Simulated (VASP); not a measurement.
Wanted: the native input for a VASP 6.6.1 run.

| Property | Result |
| --- | --- |
| Task | relaxation of cell and atoms |
| Functional | PBE |
| Potentials or basis | VASP PAW PBE potentials, release 64 (Sn_d, O) |
| Cutoff | 600 eV |
| k mesh | 10 × 10 × 10 |
| Occupations | gaussian, width 0.02 eV |
| Spin | no spin polarisation |
| Dipole correction | no |
| Further INCAR settings | ALGO = Normal; EDIFF = 1e-06; IBRION = 2; EDIFFG = -0.01; NSW = 100; ISIF = 3 |

The structure of SnO2 lies in POSCAR:

```
SnO2
1.0
   -2.0259775928      2.0259775928      5.1825220833
    2.0259775928     -2.0259775928      5.1825220833
    2.0259775928      2.0259775928     -5.1825220833
Sn O
2 4
Direct
    0.5000000000      0.5000000000      0.0000000000
    0.2500000000      0.7500000000      0.5000000000
    0.4527209021      0.9527209021      0.5000000000
    0.2972790979      0.2972790979      0.0000000000
    0.0472790979      0.5472790979      0.5000000000
    0.7027209021      0.7027209021      0.0000000000
```

The input as run:

INCAR

```
PREC = Accurate
ENCUT = 600
EDIFF = 1E-6
ISMEAR = 0
SIGMA = 0.02
LREAL = False
LASPH = True
NELM = 60
ALGO = Normal
ISIF = 3
LWAVE = False
LCHARG = False
GGA = PE
IBRION = 2
NSW = 100
EDIFFG = -0.01
```

KPOINTS

```
regular mesh
0
Gamma
  10 10 10
```

Potentials or basis: VASP PAW PBE potentials, release 64 (Sn_d, O).

Command:

```console
$ cat potpaw_PBE.64/Sn_d/POTCAR potpaw_PBE.64/O/POTCAR > POTCAR
$ mpirun -np 1 vasp_std > vasp.out
```

It gave:

* Relaxed volume: 14.21 Å³/atom
* Relaxed cell: a = 5.923 Å, b = 5.923 Å, c = 5.923 Å, α = 139.95°, β = 139.95°, γ = 57.92°
* Space group after relaxing (to 0.1 Å): I4_1/amd (No. 141)
* Energy gained by relaxing: 0.0 meV/atom
* Ionic steps: 7
* Pressure after relaxing: 0.0 GPa
* Band gap on the k mesh: 1.28 eV (least direct gap 1.62 eV)

Caveat: spin-orbit coupling is left out, which moves the levels of the heavy elements.

It took 10 min on 1 thread of Intel(R) Xeon(R) 6975P-C (Granite Rapids), with other jobs on the host, peak memory 0.5 GiB.
